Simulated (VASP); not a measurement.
A run of VASP 6.6.1 is set up as follows.

INCAR

```
PREC     = Accurate       # precision mode
ENCUT    = 500            # plane-wave cutoff, eV
EDIFF    = 1E-6           # SCF threshold, eV
ISMEAR   = 0              # smearing method
SIGMA    = 0.1            # smearing width, eV
LREAL    = False          # projectors in reciprocal space
LASPH    = True           # aspherical terms in the spheres
NELM     = 120            # most SCF steps
ALGO     = Normal         # electronic algorithm
ISIF     = 2              # what is computed and relaxed
LWAVE    = False          # write WAVECAR
LCHARG   = False          # write CHGCAR
GGA      = CA             # functional
NBANDS   = 15             # bands
GGA_COMPAT= False
```

File KPOINTS:

```
Automatic mesh
0
Gamma
  15 15 12
```

The input POSCAR:

```
HfB2
1.0
    3.0134175633      0.0000000000      0.0000000000
   -1.5067087817      2.6096961620      0.0000000000
    0.0000000000      0.0000000000      3.3023265252
Hf B
1 2
Direct
    0.0000000000      0.0000000000      0.0000000000
    0.3333333333      0.6666666667      0.5000000000
    0.6666666667      0.3333333333      0.5000000000
```

Potentials or basis: VASP PAW LDA potentials, release 64 (Hf_pv, B).

Command:

```console
$ cat potpaw_LDA.64/Hf_pv/POTCAR potpaw_LDA.64/B/POTCAR > POTCAR
$ mpirun -np 1 vasp_std > vasp.out
```

**Question.** Estimate the pressure.

**Answer.** 32.4 GPa.

**Question.** Estimate the band gap on the k mesh.

**Answer.** Zero (bands 8 and 9 overlap by 1.09 eV).

Stress tensor (GPa, compression positive):
```
32.05  0.00  0.00
 0.00 32.05  0.00
 0.00  0.00 33.18
```

Caveat: the cell stands under pressure; spin-orbit coupling is left out, which moves the levels of the heavy elements.

Timing: the LDA single point behind this (3 atoms in its input) needed 40 s (wall time) on one MPI rank of Intel Xeon 8259CL. The host was shared, so the time is rough.
